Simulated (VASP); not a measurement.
Here is a VASP 6.6.1 calculation.

File INCAR:

```
SYSTEM = Hf2Si
PREC = Accurate ; ENCUT = 520
EDIFF = 1E-6 ; ISMEAR = -1
SIGMA = 0.3 ; LREAL = .False.
LASPH = .True. ; NELM = 100
ALGO = Fast ; ISIF = 2
LWAVE = .False. ; LCHARG = .False.
GGA = PS ; NBANDS = 33
```

Contents of KPOINTS:

```
regular mesh
0
Gamma
  10 10 10
  0 0 0
```

The input POSCAR:

```
Hf2Si
1.0
   -3.2753522240      3.2753522240      2.5828233930
    3.2753522240     -3.2753522240      2.5828233930
    3.2753522240      3.2753522240     -2.5828233930
Hf Si
4 2
Direct
    0.8435136200      0.6564863800      0.5000000000
    0.3435136200      0.8435136200      0.1870272400
    0.1564863800      0.3435136200      0.5000000000
    0.6564863800      0.1564863800      0.8129727600
    0.7500000000      0.7500000000      0.0000000000
    0.2500000000      0.2500000000      0.0000000000
```

Potentials or basis: VASP PAW PBE potentials, release 64 (Hf_pv, Si).

Run with:

```sh
$ cat potpaw_PBE.64/Hf_pv/POTCAR potpaw_PBE.64/Si/POTCAR > POTCAR
$ mpirun -np 1 vasp_std > vasp.out
```

(1) Predict the pressure.

(2) Predict the largest force.

Answers

(1) -1.9 GPa.

(2) 0.252 eV/Å.

Caveat: so wide a smearing shifts energies and pressures; the PAW data sets were made with another functional, which shifts forces and pressure a little.

The PBEsol single point behind this (6 atoms in its input) took 12 min (wall time) on one MPI rank of Intel Xeon 8259CL. The host was shared with other jobs, which can slow a run.
